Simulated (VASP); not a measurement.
Wanted: the native input for a VASP 6.6.1 run.

| Item | Value |
| --- | --- |
| Task | single point |
| Functional | PBE |
| Potentials or basis | VASP PAW PBE potentials, release 64 (Hg, Mn_pv) |
| Cutoff | 500 eV |
| k mesh | 7 × 7 × 7 |
| Occupations | tetrahedron |
| Spin | collinear spin, ferromagnetic start |
| Starting moments | [0.0, 4.5] μB |
| Dipole correction | no |
| Further INCAR settings | ALGO = Normal; EDIFF = 1e-06; NBANDS = 24 |

The structure of MnHg lies in POSCAR:

```
MnHg
1.0
    3.2880000000      0.0000000000      0.0000000000
    0.0000000000      3.2880000000      0.0000000000
    0.0000000000      0.0000000000      3.3130000000
Hg Mn
1 1
Direct
    0.0000000000      0.0000000000      0.0000000000
    0.5000000000      0.5000000000      0.5000000000
```

The input as run:

INCAR

```
SYSTEM = MnHg
  PREC = Accurate
  ENCUT = 500
  EDIFF = 1E-6
  ISMEAR = -5
  SIGMA = 0.1
  LREAL = .FALSE.
  LASPH = .TRUE.
  NELM = 200
  ALGO = Normal
  ISIF = 2
  LWAVE = .FALSE.
  LCHARG = .FALSE.
  ISPIN = 2
  MAGMOM = 0 4.5
  LORBIT = 11
  LMAXMIX = 4
  GGA = PE
  NBANDS = 24
  GGA_COMPAT = .FALSE.
```

KPOINTS

```
regular mesh
0
G
  7 7 7
  0 0 0
```

Potentials or basis: VASP PAW PBE potentials, release 64 (Hg, Mn_pv).

The run is started by

```console
$ cat potpaw_PBE.64/Hg/POTCAR potpaw_PBE.64/Mn_pv/POTCAR > POTCAR
$ mpirun -np 1 vasp_std > vasp.out
```

Results of the run:

```yaml
Pressure: 2.0 GPa
Net_moment: 3.80 μB per cell
Site_moments: Hg -0.07; Mn +3.76 μB
Valence_electrons_inside_the_program's_atomic_spheres: Hg 10.61; Mn 11.42
```

Caveat: tetrahedron occupations give inexact forces and stress in metals.

Wall time 60 s on 1 thread of AMD EPYC 7R43 64-Core Processor (Zen 3) (shared host), peak memory 0.15 GiB.
